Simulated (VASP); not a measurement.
Input of a VASP 6.6.1 run:

Contents of INCAR:

```
PREC = Accurate ; ENCUT = 600
EDIFF = 1E-6 ; ISMEAR = 0
SIGMA = 0.01 ; LREAL = F
LASPH = T ; NELM = 120
ALGO = Normal ; ISIF = 2
LWAVE = F ; LCHARG = F
GGA = PE ; NBANDS = 24
GGA_COMPAT = F
```

File KPOINTS:

```
regular mesh
0
Gamma
  4 4 4
```

POSCAR

```
Ca2SeO
1.0
    1.8846278426      1.0880903924      6.2920270365
   -1.8846278426      1.0880903924      6.2920270365
    0.0000000000     -2.1761807844      6.2920270365
O Se Ca
1 1 2
Direct
    1.0000000000      0.0000000000      0.0000000000
    0.5000000000      0.5000000000      0.5000000000
    0.2639739701      0.2639739701      0.2639739701
    0.7360260299      0.7360260299      0.7360260299
```

Potentials or basis: VASP PAW PBE potentials, release 64 (O, Se, Ca_sv).

Run with:

```bash
$ cat potpaw_PBE.64/O/POTCAR potpaw_PBE.64/Se/POTCAR potpaw_PBE.64/Ca_sv/POTCAR > POTCAR
$ mpirun -np 1 vasp_std > vasp.out
```

**Question.** Estimate the band gap on the k mesh.

**Answer.** 1.67 eV (least direct gap 2.20 eV).

**Question.** What does it give for the largest force?

**Answer.** 0.041 eV/Å.

**Question.** What does it give for the pressure?

**Answer.** 1.6 GPa.

Forces on the atoms (eV/Å):
```
O    0.000  0.000  0.000
Se   0.000  0.000  0.000
Ca   0.000  0.000 -0.041
Ca   0.000  0.000  0.041
```

Caveat: the k points lie up to 0.49 Å⁻¹ apart. A k mesh can miss the band edges.

Run time: the PBE single point behind this (4 atoms in its input) needed 2.2 min on one MPI rank of Intel Xeon (Emerald Rapids). The host was shared with other jobs, which can slow a run.
